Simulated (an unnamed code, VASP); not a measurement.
## Two plane-wave programs on Al5InN6

The input INCAR:

```
SYSTEM = Al5InN6
ALGO = Normal
EDIFF = 1E-7
EDIFFG = -0.01
ENCUT = 600
GGA = PE
GGA_COMPAT = .FALSE.
IBRION = 2
ISIF = 3
ISMEAR = 0
LASPH = .TRUE.
LCHARG = .FALSE.
LREAL = .FALSE.
LWAVE = .FALSE.
NELM = 120
NELMIN = 4
NSW = 100
PREC = Accurate
SIGMA = 0.02
```

File KPOINTS:

```
k-points
0
G
  10 10 2
  0 0 0
```

File POSCAR:

```
Al5InN6
1.0
    2.9870536123      0.0000000000      0.0000000000
    0.0000000000      2.9870536123      0.0000000000
    0.0000000000      0.0000000000     12.6160987943
Al In N
5 1 6
Direct
    0.0000000000      0.0000000000      0.8148098517
    0.0000000000      0.0000000000      0.1851901483
    0.5000000000      0.5000000000      0.3432240166
    0.0000000000      0.0000000000      0.5000000000
    0.5000000000      0.5000000000      0.6567759834
    0.5000000000      0.5000000000      0.0000000000
    0.0000000000      0.0000000000      0.0000000000
    0.5000000000      0.5000000000      0.1860522112
    0.0000000000      0.0000000000      0.3428168143
    0.5000000000      0.5000000000      0.5000000000
    0.0000000000      0.0000000000      0.6571831857
    0.5000000000      0.5000000000      0.8139477888
```

Input for the unnamed code:

```yaml
crystal:
  lattice:
    - [2.9870536123, 0.0, 0.0]
    - [0.0, 2.9870536123, 0.0]
    - [0.0, 0.0, 12.6160987943]
  atoms:
    - { symbol: Al, position: [0.0, 0.0, 0.8148098517] }
    - { symbol: Al, position: [0.0, 0.0, 0.1851901483] }
    - { symbol: Al, position: [0.5, 0.5, 0.3432240166] }
    - { symbol: Al, position: [0.0, 0.0, 0.5] }
    - { symbol: Al, position: [0.5, 0.5, 0.6567759834] }
    - { symbol: In, position: [0.5, 0.5, 0.0] }
    - { symbol: "N", position: [0.0, 0.0, 0.0] }
    - { symbol: "N", position: [0.5, 0.5, 0.1860522112] }
    - { symbol: "N", position: [0.0, 0.0, 0.3428168143] }
    - { symbol: "N", position: [0.5, 0.5, 0.5] }
    - { symbol: "N", position: [0.0, 0.0, 0.6571831857] }
    - { symbol: "N", position: [0.5, 0.5, 0.8139477888] }
basis:
  ecutwfc: 420
kpoints:
  mp_grid: { grid: [10, 10, 2] }
hamiltonian:
  xc: pbe
scf:
  occupations: { method: gaussian, width: 0.02 }
output:
  forces: true
  stress: true
  eigenvalues: true
relax:
  adjacent_minimum: "off"
  f_tol: 0.01
  max_steps: 80
  cell: { stress_tol: 0.05 }
```

Alike in both runs: task relaxation of cell and atoms; functional PBE; k mesh 10 × 10 × 2; occupations gaussian, width 0.02 eV; no spin polarisation.

|  | VASP | unnamed code |
| --- | --- | --- |
| version | VASP 6.6.1 | unnamed code |
| potentials or method | VASP PAW PBE potentials, release 64 (Al, In_d, N), cutoff 600 eV | scalar-relativistic, plane waves, PAW |
| valence electrons in the cell | 58 | 58 |

VASP gave:

* gap on the k mesh at the Fermi level, each at its own relaxed structure (eV): 2.14
* relaxed volume (Å³/atom): 9.37
* relaxed cell length with the largest relative difference (Å): 12.612

Question: What did the unnamed code give for the same quantities?

Answer: gap on the k mesh at the Fermi level, each at its own relaxed structure (eV): 2.15; relaxed volume (Å³/atom): 9.38; relaxed cell length with the largest relative difference (Å): 12.617.

Cost of the runs:

- unnamed code: 38 s of wall time on 1 thread of an Arm Neoverse V1, started by `dft run input.yaml --threads 1 --pin off --max-ram 2560MiB --backend cpu --events-out ev --progress --plain --runs-dir out`.

Each time is that of a single run on a host shared with other jobs, which can slow it. The unnamed code's time covers its whole relaxation, of 3 steps. The unnamed code was a development build. These times show the scale of the cost.
